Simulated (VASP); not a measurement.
Set up this calculation in VASP 6.6.1, as the native input.

- Task: single point
- Functional: PBEsol
- Potentials or basis: VASP PAW PBE potentials, release 64 (Ra_sv, B)
- Cutoff: 500 eV
- k mesh: 6 × 6 × 4
- Occupations: gaussian, width 0.05 eV
- Spin: no spin polarisation
- Dipole correction: no
- Further INCAR settings: ALGO = Normal; EDIFF = 1e-06; NBANDS = 14

The structure of RaB lies in POSCAR:

```
RaB
1.0
    4.4879160404      0.0000000000      0.0000000000
   -2.2439580202      3.8866493010      0.0000000000
    0.0000000000      0.0000000000      3.9735524774
Ra B
1 1
Direct
    0.0000000000      0.0000000000      0.0000000000
    0.6666666667      0.3333333333      0.5000000000
```

The input as run:

INCAR

```
PREC = Accurate
ENCUT = 500
EDIFF = 1E-6
ISMEAR = 0
SIGMA = 0.05
LREAL = False
LASPH = True
NELM = 120
ALGO = Normal
ISIF = 2
LWAVE = False
LCHARG = False
GGA = PS
NBANDS = 14
GGA_COMPAT = False
```

KPOINTS

```
regular mesh
0
Gamma
  6 6 4
```

Potentials or basis: VASP PAW PBE potentials, release 64 (Ra_sv, B).

The run is started by

```bash
$ cat potpaw_PBE.64/Ra_sv/POTCAR potpaw_PBE.64/B/POTCAR > POTCAR
$ mpirun -np 1 vasp_std > vasp.out
```

It gave:

* Pressure: -3.6 GPa
* Band gap on the k mesh: zero (an odd number of electrons rules out a gap without spin polarisation)

Caveat: the k points lie up to 0.40 Å⁻¹ apart, too coarse for converged energies and pressures of a metal; the PAW data sets were made with another functional, which shifts forces and pressure a little; spin-orbit coupling is left out, which moves the levels of the heavy elements; an odd number of electrons without spin polarisation forces a metal; a magnetic or distorted state may lie lower.

Run time: 21 s on 1 thread of AMD EPYC 7R13 Processor (Zen 3), on a shared host, peak memory 0.17 GiB.
